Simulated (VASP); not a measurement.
Set up this calculation in VASP 6.6.1, as the native input.

| Item | Value |
| --- | --- |
| Task | single point |
| Functional | PBEsol |
| Potentials or basis | VASP PAW PBE potentials, release 64 (Rb_sv, Hg, I) |
| Cutoff | 500 eV |
| k mesh | 4 × 3 × 3, shifted |
| Occupations | fermi-dirac, width 0.1 eV |
| Spin | no spin polarisation |
| Dipole correction | no |
| Further INCAR settings | ALGO = Normal; EDIFF = 1e-06; NBANDS = 29 |

The structure of RbHgI3 lies in POSCAR:

```
RbHgI3
1.0
    5.4005577900      0.0102265100     -0.0455324300
    0.0102265100      5.5077877300      0.0404894300
   -0.0455324300      0.0404894300      5.5883638300
Rb Hg I
1 1 3
Direct
    0.9994180000      0.9983530000      0.9402530000
    0.5115020000      0.5480850000      0.4679440000
    0.9703770000      0.4809260000      0.5201690000
    0.5338840000      0.9592640000      0.4788820000
    0.4636310000      0.4851780000      0.9950630000
```

One way to write it, as run:

INCAR

```
  PREC = Accurate
  ENCUT = 500
  EDIFF = 1E-6
  ISMEAR = -1
  SIGMA = 0.1
  LREAL = F
  LASPH = T
  NELM = 120
  ALGO = Normal
  ISIF = 2
  LWAVE = F
  LCHARG = T
  GGA = PS
  LELF = T
  LVHAR = T
  NBANDS = 29
  GGA_COMPAT = F
```

KPOINTS

```
Automatic mesh
0
Gamma
  4 3 3
  0.5 0 0
```

Potentials or basis: VASP PAW PBE potentials, release 64 (Rb_sv, Hg, I).

Run with:

```console
$ cat potpaw_PBE.64/Rb_sv/POTCAR potpaw_PBE.64/Hg/POTCAR potpaw_PBE.64/I/POTCAR > POTCAR
$ mpirun -np 1 vasp_std > vasp.out
```

It gave:

```yaml
Pressure: 15.0 GPa
Largest_force: 9.142 eV/Å
Band_gap_on_the_k_mesh: 0.02 eV (least direct gap 0.67 eV)
```

Caveat: the stress differs along the axes, from 9 to 24 GPa; the smearing spreads over this small gap; the PAW data sets were made with another functional, which shifts forces and pressure a little; spin-orbit coupling is left out, which moves the levels of the heavy elements; a shifted mesh leaves out Γ, where band edges can lie.

Run time: 89 s on 1 thread of Intel(R) Xeon(R) Processor (Emerald Rapids), with other jobs on the host, peak memory 0.29 GiB.
